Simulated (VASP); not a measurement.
# SiO2 (Pbcn) in VASP: a series of runs

The runs below take SiO2 through single point, relaxation of cell and atoms, with LDA.

Everything below comes from runs of VASP 6.6.1. Logs are shortened: lines on timing, memory, paths and dates and some standing lists are left out, and cuts for length are marked.

## (1) The cell of the first run

It takes space group Pbcn (No. 60, orthorhombic). The conventional cell has a = 4.114 Å, b = 5.081 Å, c = 4.527 Å, α = 90.00°, β = 90.00°, γ = 90.00°. Within 2.4 Å of Si (site symmetry 2) lie 6 O at 1.78 to 1.84 Å. O (site symmetry 1) has 3 Si at 1.78 to 1.84 Å and 12 O at 2.36 to 2.70 Å within 2.7 Å.

## (2) Single point, LDA

Contents of INCAR:

```
SYSTEM = SiO2
PREC     = Accurate       ! precision mode
ENCUT    = 600            ! plane-wave cutoff, eV
EDIFF    = 1E-6           ! SCF threshold, eV
ISMEAR   = 0              ! smearing method
SIGMA    = 0.1            ! smearing width, eV
LREAL    = .FALSE.        ! projectors in reciprocal space
LASPH    = .TRUE.         ! aspherical terms in the spheres
NELM     = 120            ! most SCF steps
ALGO     = Normal         ! electronic algorithm
ISIF     = 2              ! what is computed and relaxed
LWAVE    = .FALSE.        ! write WAVECAR
LCHARG   = .TRUE.         ! write CHGCAR
GGA      = CA             ! functional
LELF     = .TRUE.         ! ELF
LVHAR    = .TRUE.       
NBANDS   = 44             ! bands
GGA_COMPAT= .FALSE.
```

Contents of KPOINTS:

```
Automatic mesh
0
G
  4 4 4
  0 0 0
```

Contents of POSCAR:

```
SiO2
1.0
    4.1141230000      0.0000000000      0.0000000000
    0.0000000000      5.0812480000      0.0000000000
    0.0000000000      0.0000000000      4.5271630000
Si O
4 8
Direct
    0.5000000000      0.3476890000      0.7500000000
    0.0000000000      0.1523110000      0.2500000000
    0.5000000000      0.6523110000      0.2500000000
    0.0000000000      0.8476890000      0.7500000000
    0.2691010000      0.6175780000      0.5799690000
    0.7691010000      0.8824220000      0.4200310000
    0.2308990000      0.8824220000      0.0799690000
    0.7308990000      0.6175780000      0.9200310000
    0.2691010000      0.3824220000      0.0799690000
    0.7691010000      0.1175780000      0.9200310000
    0.2308990000      0.1175780000      0.5799690000
    0.7308990000      0.3824220000      0.4200310000
```

Potentials or basis: VASP PAW LDA potentials, release 64 (Si, O).

Started as:

```bash
> cat potpaw_LDA.64/Si/POTCAR potpaw_LDA.64/O/POTCAR > POTCAR
> mpirun -np 1 vasp_std > vasp.out
```

OUTCAR:

```text
SYSTEM = SiO2
   PREC = Accurate
   ENCUT = 600
   EDIFF = 1E-6
   ISMEAR = 0
   LREAL = .FALSE.
   LASPH = .TRUE.
   NELM = 120
   ISIF = 2
   GGA = CA

 ion  position               nearest neighbor table
   1  0.500  0.348  0.750-   9 1.78  12 1.78  11 1.78  10 1.78   5 1.84   8 1.84   3 2.74   3 2.74

   2  0.000  0.152  0.250-  10 1.78  11 1.78   9 1.78  12 1.78   6 1.84   7 1.84   4 2.74   4 2.74

   3  0.500  0.652  0.250-   5 1.78   8 1.78   7 1.78   6 1.78   9 1.84  12 1.84   1 2.74   1 2.74

   4  0.000  0.848  0.750-   6 1.78   7 1.78   5 1.78   8 1.78  10 1.84  11 1.84   2 2.74   2 2.74

   5  0.269  0.618  0.580-   3 1.78   4 1.78   1 1.84
   6  0.769  0.882  0.420-   4 1.78   3 1.78   2 1.84
   7  0.231  0.882  0.080-   4 1.78   3 1.78   2 1.84
   8  0.731  0.618  0.920-   3 1.78   4 1.78   1 1.84
   9  0.269  0.382  0.080-   1 1.78   2 1.78   3 1.84
  10  0.769  0.118  0.920-   2 1.78   1 1.78   4 1.84
  11  0.231  0.118  0.580-   2 1.78   1 1.78   4 1.84
  12  0.731  0.382  0.420-   1 1.78   2 1.78   3 1.84

  LATTYP: Found a simple orthorhombic cell.
 ALAT       =     4.1141230000
 B/A-ratio  =     1.1003956372
 C/A-ratio  =     1.2350744010

  Lattice vectors:

 A1 = (  -4.1141230000,   0.0000000000,   0.0000000000)
 A2 = (   0.0000000000,   0.0000000000,   4.5271630000)
 A3 = (   0.0000000000,   5.0812480000,   0.0000000000)

Analysis of symmetry for initial positions (statically):
=====================================================================
 Subroutine PRICEL returns:
 Original cell was already a primitive cell.

 Routine SETGRP: Setting up the symmetry group for a
 simple orthorhombic supercell.

 Subroutine GETGRP returns: Found  8 space group operations
 (whereof  2 operations were pure point group operations)
 out of a pool of  8 trial point group operations.

The static configuration has the point symmetry S_2 .
 The point group associated with its full space group is D_2h.

Analysis of symmetry for dynamics (positions and initial velocities):
=====================================================================
 Subroutine PRICEL returns:
 Original cell was already a primitive cell.

 Routine SETGRP: Setting up the symmetry group for a
 simple orthorhombic supercell.

 Subroutine GETGRP returns: Found  8 space group operations
 (whereof  2 operations were pure point group operations)
 out of a pool of  8 trial point group operations.

The dynamic configuration has the point symmetry S_2 .
 The point group associated with its full space group is D_2h.

 Subroutine INISYM returns: Found  8 space group operations
 (whereof  2 operations are pure point group operations),
 and found     1 'primitive' translations

----------------------------------------------------------------------------------------

                                     Primitive cell

  volume of cell :      94.6398

  direct lattice vectors                    reciprocal lattice vectors
     4.114123000  0.000000000  0.000000000     0.243065168  0.000000000  0.000000000
     0.000000000  5.081248000  0.000000000     0.000000000  0.196802045  0.000000000
     0.000000000  0.000000000  4.527163000     0.000000000  0.000000000  0.220888888

  length of vectors
     4.114123000  5.081248000  4.527163000     0.243065168  0.196802045  0.220888888

  position of ions in fractional coordinates (direct lattice)
     0.500000000  0.347689000  0.750000000
     0.000000000  0.152311000  0.250000000
     0.500000000  0.652311000  0.250000000
     0.000000000  0.847689000  0.750000000
     0.269101000  0.617578000  0.579969000
     0.769101000  0.882422000  0.420031000
     0.230899000  0.882422000  0.079969000
     0.730899000  0.617578000  0.920031000
     0.269101000  0.382422000  0.079969000
     0.769101000  0.117578000  0.920031000
     0.230899000  0.117578000  0.579969000
     0.730899000  0.382422000  0.420031000

  ion indices of the primitive-cell ions
   primitive index   ion index
                 1           1
                 2           2
                 3           3
                 4           4
                 5           5
                 6           6
                 7           7
                 8           8
                 9           9
                10          10
                11          11
                12          12

----------------------------------------------------------------------------------------

 KPOINTS: Automatic mesh

Automatic generation of k-mesh.
 Grid dimensions read from file:
 generate k-points for:    4    4    4

 Generating k-lattice:

  Cartesian coordinates                     Fractional coordinates (reciprocal lattice)
     0.060766292  0.000000000  0.000000000     0.250000000  0.000000000  0.000000000
     0.000000000  0.049200511  0.000000000     0.000000000  0.250000000  0.000000000
     0.000000000  0.000000000  0.055222222     0.000000000  0.000000000  0.250000000

  Length of vectors
     0.060766292  0.049200511  0.055222222

  Shift w.r.t. Gamma in fractional coordinates (k-lattice)
     0.000000000  0.000000000  0.000000000

 Subroutine IBZKPT returns following result:
 ===========================================

 Found     27 irreducible k-points:

 Following reciprocal coordinates:
            Coordinates               Weight
  0.000000  0.000000  0.000000      1.000000
  0.250000  0.000000  0.000000      2.000000
  0.500000  0.000000  0.000000      1.000000
  0.000000  0.250000  0.000000      2.000000
  0.250000  0.250000  0.000000      4.000000
  0.500000  0.250000  0.000000      2.000000
[... 16 lines left out ...]
  0.250000  0.250000  0.500000      4.000000
  0.500000  0.250000  0.500000      2.000000
 [... further k-points ...]
   k-points           NKPTS =     27   k-points in BZ     NKDIM =     27   number of bands    NBANDS=     44
   number of dos      NEDOS =    301   number of ions     NIONS =     12
   total plane-waves  NPLWV =  54432
   dimension x,y,z NGX =    36 NGY =   42 NGZ =   36
   dimension x,y,z NGXF=    72 NGYF=   84 NGZF=   72
   ions per type =               4   8
   NGX,Y,Z   is equivalent  to a cutoff of  14.55, 13.74, 13.22 a.u.
   NGXF,Y,Z  is equivalent  to a cutoff of  29.09, 27.48, 26.44 a.u.
 SYSTEM =  SiO2
   PREC   = accura    normal or accurate (medium, high low for compatibility)
   ISTART =      0    job   : 0-new  1-cont  2-samecut
   ICHARG =      2    charge: 1-file 2-atom 10-const
   ISPIN  =      1    spin polarized calculation?
   LNONCOLLINEAR =      F non collinear calculations
   LSORBIT =      F    spin-orbit coupling
   LASPH  =      T    aspherical Exc in radial PAW
   ENCUT  =  600.0 eV  44.10 Ry    6.64 a.u.   8.22 10.15  9.04*2*pi/ulx,y,z
   NELM   =    120;   NELMIN=  2; NELMDL= -5     # of ELM steps
   EDIFF  = 0.1E-05   stopping-criterion for ELM
   LREAL  =      F    real-space projection
   EDIFFG = 0.1E-04   stopping-criterion for IOM
   NSW    =      0    number of steps for IOM
   IBRION =     -1    ionic relax: 0-MD 1-quasi-New 2-CG
   NFREE  =      0    steps in history (QN), initial steepest desc. (CG)
   ISIF   =      2    stress and relaxation
   ISYM   =      2    0-nonsym 1-usesym 2-fastsym
   POTIM  = 0.5000    time-step for ionic-motion
   TEBEG  =    0.0;   TEEND  =   0.0 temperature during run
   PSTRESS=    0.0 pullay stress
   NELECT =      64.0000    total number of electrons
   NUPDOWN=      -1.0000    fix difference up-down
   EMIN   =  10.00;   EMAX   =-10.00  energy-range for DOS
   EFERMI =   0.00;   METHOD = LEGACY
   ISMEAR =     0;   SIGMA  =   0.10  broadening in eV -4-tet -1-fermi 0-gaus
   EFERMI_NEDOS =   21; number of points for ismear=-14 and -15
   IALGO  =     38    algorithm
   IMIX   =      4    mixing-type and parameters
     AMIX     =   0.40;   BMIX     =  1.00
     AMIX_MAG =   1.60;   BMIX_MAG =  1.00
  volume/ion in A,a.u.               =       7.89        53.22
  Fermi-wavevector in a.u.,A,eV,Ry     =   1.436956  2.715454 28.093900  2.064843
  Thomas-Fermi vector in A             =   2.556087
   LORBIT       =      0    0 simple, 1 ext, 2 COOP (PROOUT), +10 PAW based schemes
   GGA     = CA    functional components
   LHFCALC =     F    Hartree Fock is set to
   AEXX    =    0.0000 exact exchange contribution
   IVDW    =     0    specifies the selected vdW correction
   LEPSILON=     F    determine dielectric tensor
   LRPA    =     F    only Hartree local field effects (RPA)
 non-spin polarized calculation
 Gauss-broadening in eV      SIGMA  =   0.10
  energy-cutoff  :      600.00
  volume of cell :       94.64
 maximum number of plane-waves:      3192
 NGX is ok and might be reduce to    36

 number of electron      64.0000001 magnetization

 Free energy of the ion-electron system (eV)
  ---------------------------------------------------
  ext. energy  EPLUGINS =         0.00000000
  ---------------------------------------------------
  free energy    TOTEN  =      -103.20591195 eV

  energy without entropy =     -103.20591195  energy(sigma->0) =     -103.20591195

 E-fermi :   7.9398     XC(G=0): -12.6867

 val. band max:        7.4749383090   @ k =   0.0000   0.0000   0.0000
 cond. band min:      12.7473411576   @ k =   0.0000   0.0000   0.0000
 fundamental gap:      5.2724028486
 Fermi energy:         7.9398271093

 k-point     1 :       0.0000    0.0000    0.0000
  band No.  band energies     occupation
      1     -14.1766      2.00000
      2     -11.4194      2.00000
      3     -11.1685      2.00000
      4     -10.8893      2.00000
      5     -10.5924      2.00000
      6      -9.9000      2.00000
[... 36 lines left out ...]
     43      19.5685      0.00000
     44      19.6125      0.00000

 k-point     2 :       0.2500    0.0000    0.0000
  band No.  band energies     occupation
      1     -13.8420      2.00000
      2     -11.8112      2.00000
      3     -11.0464      2.00000
      4     -10.6688      2.00000
      5     -10.6564      2.00000
      6     -10.2458      2.00000
[... 36 lines left out ...]
     43      19.5955      0.00000
     44      20.1971      0.00000

 k-point     3 :       0.5000    0.0000    0.0000
  band No.  band energies     occupation
      1     -12.9239      2.00000
      2     -12.9239      2.00000
      3     -10.6908      2.00000
      4     -10.6908      2.00000
      5     -10.3061      2.00000
      6     -10.3061      2.00000
[... 36 lines left out ...]
     43      19.5735      0.00000
     44      19.5735      0.00000

 k-point     4 :       0.0000    0.2500    0.0000
  band No.  band energies     occupation
      1     -13.9480      2.00000
      2     -12.3093      2.00000
      3     -11.0199      2.00000
      4     -10.4641      2.00000
      5     -10.2277      2.00000
      6     -10.1456      2.00000
[... 882 lines left out ...]
     43      20.0104      0.00000
     44      20.0327      0.00000

 k-point    23 :       0.2500    0.2500    0.5000
  band No.  band energies     occupation
      1     -12.5689      2.00000
      2     -12.5689      2.00000
      3     -11.3919      2.00000
      4     -11.3919      2.00000
      5     -10.4176      2.00000
      6     -10.4176      2.00000
[... 36 lines left out ...]
     43      19.6088      0.00000
     44      19.6088      0.00000

 k-point    24 :       0.5000    0.2500    0.5000
  band No.  band energies     occupation
      1     -11.8459      2.00000
      2     -11.8459      2.00000
      3     -11.8459      2.00000
      4     -11.8459      2.00000
      5     -10.4186      2.00000
      6     -10.4186      2.00000
[... 36 lines left out ...]
     43      19.2550      0.00000
     44      19.2550      0.00000

 [... further k-points ...]

------------------------ aborting loop because EDIFF is reached ----------------------------------------

  FORCE on cell =-STRESS in cart. coord.  units (eV):
  Direction    XX          YY          ZZ          XY          YZ          ZX
  --------------------------------------------------------------------------------------
  -------------------------------------------------------------------------------------
  Total       -8.1927083     -8.2046329     -8.2603926      0.0000000      0.0000000     -0.0000000
  in kB     -138.6961098   -138.8979836   -139.8419514      0.0000000      0.0000000     -0.0000000
  external PRESSURE =    -139.1453483 kB  Pullay stress =       0.0000000 kB

 VOLUME and BASIS-vectors are now :
 -----------------------------------------------------------------------------
  energy-cutoff  :      600.00
  volume of cell :       94.64
      direct lattice vectors                 reciprocal lattice vectors
     4.114123000  0.000000000  0.000000000     0.243065168  0.000000000  0.000000000
     0.000000000  5.081248000  0.000000000     0.000000000  0.196802045  0.000000000
     0.000000000  0.000000000  4.527163000     0.000000000  0.000000000  0.220888888

 POSITION                                       TOTAL-FORCE (eV/Angst)
 -----------------------------------------------------------------------------------
      2.05706      1.76669      3.39537        -0.000000      0.011386     -0.000000
      0.00000      0.77393      1.13179        -0.000000     -0.011386     -0.000000
      2.05706      3.31455      1.13179        -0.000000     -0.011386      0.000000
      0.00000      4.30732      3.39537        -0.000000      0.011386      0.000000
      1.10711      3.13807      2.62561         0.115455      0.001674     -0.005120
      3.16418      4.48381      1.90155         0.115455     -0.001674      0.005120
      0.94995      4.48381      0.36203        -0.115455     -0.001674     -0.005120
      3.00701      3.13807      4.16513        -0.115455      0.001674      0.005120
      1.10711      1.94318      0.36203         0.115455     -0.001674     -0.005120
      3.16418      0.59744      4.16513         0.115455      0.001674      0.005120
      0.94995      0.59744      2.62561        -0.115455      0.001674     -0.005120
      3.00701      1.94318      1.90155        -0.115455     -0.001674      0.005120
 -----------------------------------------------------------------------------------
    total drift:                                0.000000      0.000000     -0.000000

  FREE ENERGIE OF THE ION-ELECTRON SYSTEM (eV)
  ---------------------------------------------------
  free  energy   TOTEN  =      -103.2059119469 eV

  energy  without entropy=     -103.2059119469  energy(sigma->0) =     -103.20591195
```

Wall time 2.2 min (1 thread of Oxide Virtual Turin-like, shared host); peak memory 0.2 GiB.

What came out:

```
Free energy            : -103.2059 eV
Pressure               : -13.9 GPa
Largest force          : 0.116 eV/Å
Band gap on the k mesh : 5.27 eV
```

Forces in eV/Å, atoms in the order of the input:
```
Si   0.000  0.011  0.000
Si   0.000 -0.011  0.000
Si   0.000 -0.011  0.000
Si   0.000  0.011  0.000
O    0.115  0.002 -0.005
O    0.115 -0.002  0.005
O   -0.115 -0.002 -0.005
O   -0.115  0.002  0.005
O    0.115 -0.002 -0.005
O    0.115  0.002  0.005
O   -0.115  0.002 -0.005
O   -0.115 -0.002  0.005
```

Stress tensor (GPa, compression positive):
```
-13.87   0.00   0.00
  0.00 -13.89   0.00
  0.00   0.00 -13.98
```

Caveat: the cell stands under tension.

[end of part 1 of 2]
